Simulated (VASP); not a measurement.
# K (Im-3m) in VASP: a series of runs

The runs below take K through relaxation of cell and atoms, single point, with LDA.

All numbers are computed with VASP 6.6.1; they aren't measurements. Logs are shortened: lines on timing, memory, paths and dates and some standing lists are left out, and cuts for length are marked.

## (1) The cell of the first run

It takes space group Im-3m (No. 229, cubic). Conventional cell: a = 5.225 Å, b = 5.225 Å, c = 5.225 Å, α = 90.00°, β = 90.00°, γ = 90.00°.

## (2) Relaxation of cell and atoms, LDA

INCAR

```
PREC     = Accurate       # precision mode
ENCUT    = 500            # plane-wave cutoff, eV
EDIFF    = 1E-7           # SCF threshold, eV
ISMEAR   = -1             # smearing method
SIGMA    = 0.1            # smearing width, eV
LREAL    = False          # projectors in reciprocal space
LASPH    = True           # aspherical terms in the spheres
NELM     = 120            # most SCF steps
ALGO     = Normal         # electronic algorithm
ISIF     = 3              # what is computed and relaxed
LWAVE    = False          # write WAVECAR
LCHARG   = False          # write CHGCAR
IBRION   = 2              # ionic algorithm
NSW      = 80             # ionic steps
EDIFFG   = -0.01          # ionic threshold
GGA_COMPAT= False        
NELMIN   = 4
```

KPOINTS

```
Automatic mesh
0
Gamma
  9 9 9
```

POSCAR

```
K
1.0
   -2.6125000000      2.6125000000      2.6125000000
    2.6125000000     -2.6125000000      2.6125000000
    2.6125000000      2.6125000000     -2.6125000000
K
1
Direct
    0.0000000000      0.0000000000      0.0000000000
```

Potentials or basis: VASP PAW LDA potentials, release 64 (K_sv).

Launch:

```console
$ cat potpaw_LDA.64/K_sv/POTCAR > POTCAR
$ mpirun -np 1 vasp_std > vasp.out
```

OUTCAR:

```text
PREC = Accurate
   ENCUT = 500
   EDIFF = 1E-7
   ISMEAR = -1
   LREAL = False
   LASPH = True
   NELM = 120
   ISIF = 3
   IBRION = 2
   NSW = 80
   EDIFFG = -0.01
   NELMIN = 4

 ion  position               nearest neighbor table
   1  0.000  0.000  0.000-

  LATTYP: Found a body centered cubic cell.
 ALAT       =     5.2250000000

  Lattice vectors:

 A1 = (  -2.6125000000,   2.6125000000,   2.6125000000)
 A2 = (   2.6125000000,  -2.6125000000,   2.6125000000)
 A3 = (   2.6125000000,   2.6125000000,  -2.6125000000)

Analysis of symmetry for initial positions (statically):
=====================================================================
 Subroutine PRICEL returns:
 Original cell was already a primitive cell.

 Routine SETGRP: Setting up the symmetry group for a
 body centered cubic supercell.

 Subroutine GETGRP returns: Found 48 space group operations
 (whereof 48 operations were pure point group operations)
 out of a pool of 48 trial point group operations.

The static configuration has the point symmetry O_h .

Analysis of symmetry for dynamics (positions and initial velocities):
=====================================================================
 Subroutine PRICEL returns:
 Original cell was already a primitive cell.

 Routine SETGRP: Setting up the symmetry group for a
 body centered cubic supercell.

 Subroutine GETGRP returns: Found 48 space group operations
 (whereof 48 operations were pure point group operations)
 out of a pool of 48 trial point group operations.

The dynamic configuration has the point symmetry O_h .

 Subroutine INISYM returns: Found 48 space group operations
 (whereof 48 operations are pure point group operations),
 and found     1 'primitive' translations

----------------------------------------------------------------------------------------

                                     Primitive cell

  volume of cell :      71.3229

  direct lattice vectors                    reciprocal lattice vectors
    -2.612500000  2.612500000  2.612500000     0.000000000  0.191387560  0.191387560
     2.612500000 -2.612500000  2.612500000     0.191387560  0.000000000  0.191387560
     2.612500000  2.612500000 -2.612500000     0.191387560  0.191387560  0.000000000

  length of vectors
     4.524982735  4.524982735  4.524982735     0.270662883  0.270662883  0.270662883

  position of ions in fractional coordinates (direct lattice)
     0.000000000  0.000000000  0.000000000

  ion indices of the primitive-cell ions
   primitive index   ion index
                 1           1

----------------------------------------------------------------------------------------

 KPOINTS: Automatic mesh

Automatic generation of k-mesh.
 Grid dimensions read from file:
 generate k-points for:    9    9    9

 Generating k-lattice:

  Cartesian coordinates                     Fractional coordinates (reciprocal lattice)
     0.000000000  0.021265284  0.021265284     0.111111111  0.000000000  0.000000000
     0.021265284  0.000000000  0.021265284     0.000000000  0.111111111  0.000000000
     0.021265284  0.021265284  0.000000000     0.000000000  0.000000000  0.111111111

  Length of vectors
     0.030073654  0.030073654  0.030073654

  Shift w.r.t. Gamma in fractional coordinates (k-lattice)
     0.000000000  0.000000000  0.000000000

 Subroutine IBZKPT returns following result:
 ===========================================

 Found     35 irreducible k-points:

 Following reciprocal coordinates:
            Coordinates               Weight
  0.000000  0.000000  0.000000      1.000000
  0.111111  0.000000  0.000000     12.000000
  0.222222  0.000000  0.000000     12.000000
  0.333333  0.000000  0.000000     12.000000
  0.444444  0.000000  0.000000     12.000000
  0.111111  0.111111  0.000000     24.000000
[... 16 lines left out ...]
 -0.333333  0.444444  0.111111     48.000000
 -0.444444 -0.444444  0.111111     24.000000
 [... further k-points ...]
   k-points           NKPTS =     35   k-points in BZ     NKDIM =     35   number of bands    NBANDS=      8
   number of dos      NEDOS =    301   number of ions     NIONS =      1
   total plane-waves  NPLWV =  46656
   dimension x,y,z NGX =    36 NGY =   36 NGZ =   36
   dimension x,y,z NGXF=    72 NGYF=   72 NGZF=   72
   ions per type =               1
   NGX,Y,Z   is equivalent  to a cutoff of  13.23, 13.23, 13.23 a.u.
   NGXF,Y,Z  is equivalent  to a cutoff of  26.45, 26.45, 26.45 a.u.
 SYSTEM =  unknown system
   PREC   = accura    normal or accurate (medium, high low for compatibility)
   ISTART =      0    job   : 0-new  1-cont  2-samecut
   ICHARG =      2    charge: 1-file 2-atom 10-const
   ISPIN  =      1    spin polarized calculation?
   LNONCOLLINEAR =      F non collinear calculations
   LSORBIT =      F    spin-orbit coupling
   LASPH  =      T    aspherical Exc in radial PAW
   ENCUT  =  500.0 eV  36.75 Ry    6.06 a.u.   8.25  8.25  8.25*2*pi/ulx,y,z
   NELM   =    120;   NELMIN=  4; NELMDL= -5     # of ELM steps
   EDIFF  = 0.1E-06   stopping-criterion for ELM
   LREAL  =      F    real-space projection
   EDIFFG = -.1E-01   stopping-criterion for IOM
   NSW    =     80    number of steps for IOM
   IBRION =      2    ionic relax: 0-MD 1-quasi-New 2-CG
   NFREE  =      1    steps in history (QN), initial steepest desc. (CG)
   ISIF   =      3    stress and relaxation
   ISYM   =      2    0-nonsym 1-usesym 2-fastsym
   POTIM  = 0.5000    time-step for ionic-motion
   TEBEG  =    0.0;   TEEND  =   0.0 temperature during run
   PSTRESS=    0.0 pullay stress
   NELECT =       9.0000    total number of electrons
   NUPDOWN=      -1.0000    fix difference up-down
   EMIN   =  10.00;   EMAX   =-10.00  energy-range for DOS
   EFERMI =   0.00;   METHOD = LEGACY
   ISMEAR =    -1;   SIGMA  =   0.10  broadening in eV -4-tet -1-fermi 0-gaus
   EFERMI_NEDOS =   21; number of points for ismear=-14 and -15
   IALGO  =     38    algorithm
   IMIX   =      4    mixing-type and parameters
     AMIX     =   0.40;   BMIX     =  1.00
     AMIX_MAG =   1.60;   BMIX_MAG =  1.00
  volume/ion in A,a.u.               =      71.32       481.31
  Fermi-wavevector in a.u.,A,eV,Ry     =   0.821131  1.551714  9.173822  0.674257
  Thomas-Fermi vector in A             =   1.932236
   LORBIT       =      0    0 simple, 1 ext, 2 COOP (PROOUT), +10 PAW based schemes
   GGA     = CA    functional components
   LHFCALC =     F    Hartree Fock is set to
   AEXX    =    0.0000 exact exchange contribution
   IVDW    =     0    specifies the selected vdW correction
   LEPSILON=     F    determine dielectric tensor
   LRPA    =     F    only Hartree local field effects (RPA)
 conjugate gradient relaxation of ions
 non-spin polarized calculation
  energy-cutoff  :      500.00
  volume of cell :       71.32
 maximum number of plane-waves:      1865
 NGX is ok and might be reduce to    36

--------------------------------------- Ionic step        1  -------------------------------------------

 number of electron       9.0000000 magnetization

 Free energy of the ion-electron system (eV)
  ---------------------------------------------------
  ext. energy  EPLUGINS =         0.00000000
  ---------------------------------------------------
  free energy    TOTEN  =        -1.16951057 eV

  energy without entropy =       -1.14640516  energy(sigma->0) =       -1.15795787

------------------------ aborting loop because EDIFF is reached ----------------------------------------

  FORCE on cell =-STRESS in cart. coord.  units (eV):
  Direction    XX          YY          ZZ          XY          YZ          ZX
  --------------------------------------------------------------------------------------
  -------------------------------------------------------------------------------------
  Total       -0.1780104     -0.1780104     -0.1780104     -0.0000000     -0.0000000      0.0000000
  in kB       -3.9987760     -3.9987760     -3.9987760     -0.0000000     -0.0000000      0.0000000
  external PRESSURE =      -3.9987760 kB  Pullay stress =       0.0000000 kB
[... 20 lines left out ...]
  energy  without entropy=       -1.1464051633  energy(sigma->0) =       -1.15795787

--------------------------------------- Ionic step        2  -------------------------------------------

 number of electron       8.9999999 magnetization

 E-fermi :  -0.1787     XC(G=0):  -6.0170

 val. band max:       -0.2469734874   @ k =  -0.3333   0.4444   0.1111
 cond. band min:      -0.1481799875   @ k =   0.4444   0.0000   0.0000
 fundamental gap:      0.0987934999
 Fermi energy:        -0.1787395902

 k-point     1 :       0.0000    0.0000    0.0000
  band No.  band energies     occupation
      1     -31.9710      2.00000
      2     -15.6462      2.00000
      3     -15.6462      2.00000
      4     -15.6462      2.00000
      5      -2.4327      2.00000
      6       4.0249      0.00000
      7       4.0249      0.00000
      8       4.0249      0.00000
[... 285 lines left out ...]
  energy  without entropy=       -1.1507960787  energy(sigma->0) =       -1.16220154

--------------------------------------- Ionic step        3  -------------------------------------------

 number of electron       9.0000001 magnetization

 Free energy of the ion-electron system (eV)
  ---------------------------------------------------
  ext. energy  EPLUGINS =         0.00000000
  ---------------------------------------------------
  free energy    TOTEN  =        -1.17950224 eV

  energy without entropy =       -1.15750667  energy(sigma->0) =       -1.16850446

 E-fermi :   0.0054     XC(G=0):  -6.2298

 val. band max:       -0.0642677540   @ k =  -0.3333   0.4444   0.1111
 cond. band min:       0.0310499903   @ k =   0.4444   0.0000   0.0000
 fundamental gap:      0.0953177442
 Fermi energy:         0.0053586566

 k-point     1 :       0.0000    0.0000    0.0000
  band No.  band energies     occupation
      1     -31.7440      2.00000
      2     -15.4110      2.00000
      3     -15.4110      2.00000
      4     -15.4110      2.00000
      5      -2.3665      2.00000
      6       4.2787      0.00000
      7       4.2787      0.00000
      8       4.2787      0.00000
[... 281 lines left out ...]
  FREE ENERGIE OF THE ION-ELECTRON SYSTEM (eV)
  ---------------------------------------------------
  free  energy   TOTEN  =        -1.1795022430 eV

  energy  without entropy=       -1.1575066679  energy(sigma->0) =       -1.16850446

 reached required accuracy - stopping structural energy minimisation
```

Run time: 34 s. Hardware: 1 thread of Intel Xeon (Emerald Rapids), shared host; peak memory 0.18 GiB.

What came out:

| Property | Result |
| --- | --- |
| Free energy | -1.1795 eV |
| Relaxed volume | 64.22 Å³/atom |
| Relaxed cell | a = 4.370 Å, b = 4.370 Å, c = 4.370 Å, α = 109.47°, β = 109.47°, γ = 109.47° |
| Space group after relaxing (to 0.1 Å) | Im-3m (No. 229) |
| Energy gained by relaxing | 10.0 meV/atom |
| Ionic steps | 3 |
| Pressure after relaxing | 0.0 GPa |
| Band gap on the k mesh | zero (an odd number of electrons rules out a gap without spin polarisation) |

The path:
```
step  energy change (eV)  largest force (eV/Å)  pressure (GPa)  volume (Å³)
   1              0.0000                0.0000           -0.40        71.32
   2             -0.0041                0.0000           -0.32        69.50
   3             -0.0100                0.0000           -0.02        64.22
```

Final structure:
```
CELL_PARAMETERS angstrom
-2.52276 2.52276 2.52276
2.52276 -2.52276 2.52276
2.52276 2.52276 -2.52276
ATOMIC_POSITIONS crystal
K 0.00000 0.00000 0.00000
```

Levels at points of the mesh, in eV from the Fermi level:
```csv
k point,band 2,band 3,band 4,band 5,band 6,band 7
"(0.00, 0.00, 0.00)",-15.42,-15.42,-15.42,-2.37,4.27,4.27
```

LDA usually gives volumes a few per cent too small. Zero-point motion and thermal expansion aren't in these numbers.

## (3) Single point, LDA

This run uses another cell than the first one, of 64.33 Å³/atom.

INCAR

```
  PREC = Accurate
  ENCUT = 500
  EDIFF = 1E-6
  ISMEAR = -1
  SIGMA = 0.1
  LREAL = F
  LASPH = T
  NELM = 120
  ALGO = Normal
  ISIF = 2
  LWAVE = F
  LCHARG = T
  GGA = CA
  LELF = T
  LVHAR = T
  NBANDS = 10
  GGA_COMPAT = F
```

KPOINTS

```
regular mesh
0
Gamma
  9 9 9
```

POSCAR

```
K
1.0
   -2.5241881098      2.5241881098      2.5241881098
    2.5241881098     -2.5241881098      2.5241881098
    2.5241881098      2.5241881098     -2.5241881098
K
1
Direct
    0.0000000000      0.0000000000      0.0000000000
```

Potentials or basis: VASP PAW LDA potentials, release 64 (K_sv).

Launch:

```console
$ cat potpaw_LDA.64/K_sv/POTCAR > POTCAR
$ mpirun -np 1 vasp_std > vasp.out
```

Wall time 11 s (1 thread of Intel Xeon Platinum 8259CL at 2.50GHz (Skylake/Cascade Lake), shared host); peak memory 0.15 GiB.

It converged, with:

| Property | Result |
| --- | --- |
| Free energy | -1.1789 eV |
| Pressure | 0.0 GPa |
| Band gap on the k mesh | zero (an odd number of electrons rules out a gap without spin polarisation) |

Levels at points of the mesh, in eV from the Fermi level:
```csv
k point,band 2,band 3,band 4,band 5,band 6,band 7
"(0.00, 0.00, 0.00)",-15.42,-15.42,-15.42,-2.37,4.27,4.27
```

## (4) Relaxation of cell and atoms, LDA

INCAR

```
ALGO = Normal ; EDIFF = 1E-7
EDIFFG = -0.01 ; ENCUT = 500
GGA = CA ; GGA_COMPAT = False
IBRION = 2 ; ISIF = 3
ISMEAR = -1 ; LASPH = True
LCHARG = False ; LREAL = False
LWAVE = False ; NELM = 120
NELMIN = 4 ; NSW = 80
PREC = Accurate ; SIGMA = 0.1
```

KPOINTS

```
k-points
0
Gamma
  9 9 9
```

POSCAR

```
K
1.0
   -2.6125000000      2.6125000000      2.6125000000
    2.6125000000     -2.6125000000      2.6125000000
    2.6125000000      2.6125000000     -2.6125000000
K
1
Direct
    0.0000000000      0.0000000000      0.0000000000
```

Launch:

```console
$ cat potpaw_LDA.64/K_sv/POTCAR > POTCAR
$ mpirun -np 1 vasp_std > vasp.out
```

Run time: 44 s. Hardware: 1 thread of Intel Xeon Platinum 8259CL at 2.50GHz (Skylake/Cascade Lake), shared host; peak memory 0.18 GiB.

The run converged. Its results:

| Quantity | Value |
| --- | --- |
| Free energy | -1.1795 eV |
| Relaxed volume | 64.22 Å³/atom |
| Relaxed cell | a = 4.370 Å, b = 4.370 Å, c = 4.370 Å, α = 109.47°, β = 109.47°, γ = 109.47° |
| Space group after relaxing (to 0.1 Å) | Im-3m (No. 229) |
| Energy gained by relaxing | 10.0 meV/atom |
| Ionic steps | 3 |
| Pressure after relaxing | 0.0 GPa |
| Band gap on the k mesh | zero (an odd number of electrons rules out a gap without spin polarisation) |

The path:
| step | energy change (eV) | largest force (eV/Å) | pressure (GPa) | volume (Å³) |
| --- | --- | --- | --- | --- |
| 1 | 0.0000 | 0.0000 | -0.40 | 71.32 |
| 2 | -0.0041 | 0.0000 | -0.32 | 69.50 |
| 3 | -0.0100 | 0.0000 | -0.02 | 64.22 |

Final structure:
```
K
1.0
    -2.52276    2.52276    2.52276
     2.52276   -2.52276    2.52276
     2.52276    2.52276   -2.52276
K
1
Direct
  0.00000 0.00000 0.00000
```

Levels at points of the mesh, in eV from the Fermi level:
| k point | band 2 | band 3 | band 4 | band 5 | band 6 | band 7 |
| --- | --- | --- | --- | --- | --- | --- |
| (0.00, 0.00, 0.00) | -15.42 | -15.42 | -15.42 | -2.37 | 4.27 | 4.27 |

LDA usually gives volumes a few per cent too small. Zero-point motion and thermal expansion aren't in these numbers.

## (5) Single point, LDA

This run uses another cell than the first one, of 64.33 Å³/atom.

INCAR

```
SYSTEM = K
PREC     = Accurate       ! precision mode
ENCUT    = 500            ! plane-wave cutoff, eV
EDIFF    = 1E-6           ! SCF threshold, eV
ISMEAR   = -1             ! smearing method
SIGMA    = 0.1            ! smearing width, eV
LREAL    = .FALSE.        ! projectors in reciprocal space
LASPH    = .TRUE.         ! aspherical terms in the spheres
NELM     = 120            ! most SCF steps
ALGO     = Normal         ! electronic algorithm
ISIF     = 2              ! what is computed and relaxed
LWAVE    = .FALSE.        ! write WAVECAR
LCHARG   = .FALSE.        ! write CHGCAR
GGA      = CA             ! functional
NBANDS   = 10             ! bands
GGA_COMPAT= .FALSE.
```

KPOINTS

```
regular mesh
0
G
  15 15 15
  0 0 0
```

POSCAR

```
K
1.0
   -2.5241881098      2.5241881098      2.5241881098
    2.5241881098     -2.5241881098      2.5241881098
    2.5241881098      2.5241881098     -2.5241881098
K
1
Direct
    0.0000000000      0.0000000000      0.0000000000
```

Launch:

```console
$ cat potpaw_LDA.64/K_sv/POTCAR > POTCAR
$ mpirun -np 1 vasp_std > vasp.out
```

Run time: 32 s. Hardware: 1 thread of Intel Xeon Platinum 8259CL at 2.50GHz (Skylake/Cascade Lake), shared host; peak memory 0.19 GiB.

Results (log left out):

```
Free energy            : -1.1770 eV
Pressure               : 0.0 GPa
Band gap on the k mesh : zero (an odd number of electrons rules out a gap without spin polarisation)
```

Levels at points of the mesh, in eV from the Fermi level:
| k point | band 1 | band 2 | band 3 | band 4 | band 5 | band 6 | band 7 | band 8 | band 9 |
| --- | --- | --- | --- | --- | --- | --- | --- | --- | --- |
| (0.00, 0.00, 0.00) | -31.75 | -15.42 | -15.42 | -15.42 | -2.37 | 4.27 | 4.27 | 4.27 | 5.30 |

## (6) Overview

| task | cell | k mesh | gap on the mesh (eV) | pressure (GPa) |
| --- | --- | --- | --- | --- |
| relaxation of cell and atoms | relaxed from a = 4.525 Å, angles 109.5°, 1 atom | 9 × 9 × 9 | none | 0.0 |
| single point | a = 4.372 Å, angles 109.5°, 1 atom | 9 × 9 × 9 | none | 0.0 |
| single point | a = 4.372 Å, angles 109.5°, 1 atom | 15 × 15 × 15 | none | 0.0 |

Alike in all rows: level LDA; potentials or basis VASP PAW LDA potentials, release 64 (K_sv); no spin polarisation; cutoff (eV) 500; smearing fermi-dirac 0.1 eV.

Total energies depend on the potentials used, so only differences within one code and one set of settings carry meaning.

The gap in the log of VASP goes by the Fermi energy; the results here count the filled bands.